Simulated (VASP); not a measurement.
# AgMo4S8: single point with PBEsol

System: AgMo4S8, a slab with vacuum.

```
Mo S Ag
1.0
     6.36000    0.00000    0.00000
    -3.18000    5.50792    0.00000
     0.00000    0.00000   16.15000
Mo S Ag
4 8 1
Cartesian
  -0.0054 -0.0027 2.5762
  -1.5920 2.7453 2.5763
  3.1745 -0.0068 2.5529
  1.5813 2.7454 2.5764
  1.5728 0.9182 4.1334
  1.5835 0.9121 1.0241
  -0.0054 3.6515 4.1335
  -0.0053 3.6639 1.0242
  4.7761 0.9180 4.1331
  4.7657 0.9119 1.0241
  3.1748 3.6654 4.1272
  3.1747 3.6653 1.0314
  -0.0105 1.8229 6.0472
```

* Program: VASP 6.6.1
* Task: single point
* Functional: PBEsol
* Potentials or basis: VASP PAW PBE potentials, release 64 (Mo_sv, S, Ag)
* Cutoff: 400 eV
* k mesh: 3 × 3 × 1
* Occupations: gaussian, width 0.05 eV
* Spin: collinear spin
* Starting moments: [0.0, 0.0, 0.09, 0.0, 0.0, 0.0, 0.0, 0.0, 0.0, 0.0, 0.0, 0.0, 0.07] μB

```yaml
Largest_force: 0.011 eV/Å
Net_moment: 0.56 μB per cell
Site_moments: Mo +0.02, +0.11 (each value once); S +0.01, +0.00 (each value once); Ag +0.11 μB
Valence_electrons_inside_the_program's_atomic_spheres: Mo 12.48, 12.47 (each value once); S 3.68; Ag 9.77
```

Forces on the atoms (eV/Å):
```
Mo   0.000 -0.002 -0.002
Mo  -0.002  0.001 -0.002
Mo   0.000 -0.001 -0.008
Mo   0.001  0.001 -0.002
S    0.003 -0.002  0.008
S    0.000  0.000 -0.005
S    0.000  0.003  0.009
S    0.000 -0.001 -0.005
S   -0.004 -0.002  0.007
S    0.000  0.000 -0.005
S    0.000  0.000  0.002
S    0.000  0.000 -0.005
Ag   0.004  0.004  0.009
```

Levels at points of the mesh, in eV from the Fermi level:
Spin up:
```csv
k point,band 55,band 56,band 57,band 58,band 59,band 60,band 61,band 62
"(0.00, 0.00, 0.00)",-2.05,-2.05,-1.60,0.53,0.81,0.84,0.84,1.29
```
Spin down:
```tsv
k point	band 55	band 56	band 57	band 58	band 59	band 60
(0.00, 0.00, 0.00)	-2.03	-2.03	-1.57	0.78	0.83	0.88
```

Wall time 21 min on 1 thread of Intel Xeon 8259CL, with other jobs on the host, peak memory 0.7 GiB.

Caveat: the k points lie up to 0.38 Å⁻¹ apart; a moment this small can come from the mesh or the smearing; there is no dipole correction, which matters where the two faces differ; the PAW data sets were made with another functional, which shifts forces and pressure a little.
